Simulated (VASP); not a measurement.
# ScTlP2: single point with PBEsol

The system is ScTlP2.

```
Sc Tl P
1.0
     1.91144    1.10541    6.47408
    -3.86945    2.22670   12.95861
    -0.00465   -2.21299    6.47556
Sc Tl P
2 2 4
Direct
  0.00050 0.99961 0.00008
  0.00051 0.49961 0.00006
  0.50049 0.24961 0.50007
  0.50051 0.74961 0.50007
  0.74291 0.36880 0.74185
  0.25809 0.13042 0.25828
  0.74291 0.86880 0.74186
  0.25810 0.63042 0.25828
```

```yaml
Program: VASP 6.6.1
Task: single point
Functional: PBEsol
Potentials_or_basis: VASP PAW PBE potentials, release 64 (Sc_sv, Tl_d, P)
Cutoff: 500 eV
k_mesh: 6 × 4 × 6
Occupations: fermi-dirac, width 0.05 eV
Spin: no spin polarisation
```

The pressure is 0.1 GPa, the largest force is 0.010 eV/Å and the band gap on the k mesh is zero (bands 34 and 35 overlap by 1.27 eV).

Forces on the atoms (eV/Å):
```
Sc   0.000  0.000  0.000
Sc   0.000  0.000  0.000
Tl   0.000  0.000  0.000
Tl   0.000  0.000  0.000
P   -0.001  0.000  0.010
P    0.001  0.000 -0.010
P   -0.001  0.000  0.010
P    0.001  0.000 -0.010
```

Levels at points of the mesh, in eV from the Fermi level:
```csv
k point,band 31,band 32,band 33,band 34,band 35,band 36,band 37,band 38
"(0.00, 0.00, 0.00)",-0.30,0.00,0.50,0.51,0.61,1.40,1.48,1.98
"(0.50, 0.00, 0.00)",-1.33,-1.11,-1.04,-0.79,-0.34,1.36,1.45,1.49
"(0.00, 0.50, 0.00)",-0.45,-0.45,-0.24,-0.24,0.85,0.85,1.87,1.87
"(0.50, 0.50, 0.00)",-1.30,-1.30,-0.93,-0.93,0.08,0.08,2.24,2.24
"(0.00, 0.00, 0.50)",-1.33,-1.10,-1.04,-0.80,-0.34,1.36,1.45,1.49
"(0.50, 0.00, 0.50)",-1.13,-1.01,-0.75,0.87,0.91,1.46,1.89,1.92
"(0.00, 0.50, 0.50)",-1.31,-1.31,-0.92,-0.92,0.09,0.09,2.24,2.24
"(0.50, 0.50, 0.50)",-0.86,-0.86,-0.37,-0.37,0.87,0.87,1.74,1.74
```

Run time: 38 min on 1 thread of Intel Xeon 8259CL, on a shared host, peak memory 0.86 GiB.

Caveat: the PAW data sets were made with another functional, which shifts forces and pressure a little; spin-orbit coupling is left out, which moves the levels of the heavy elements.
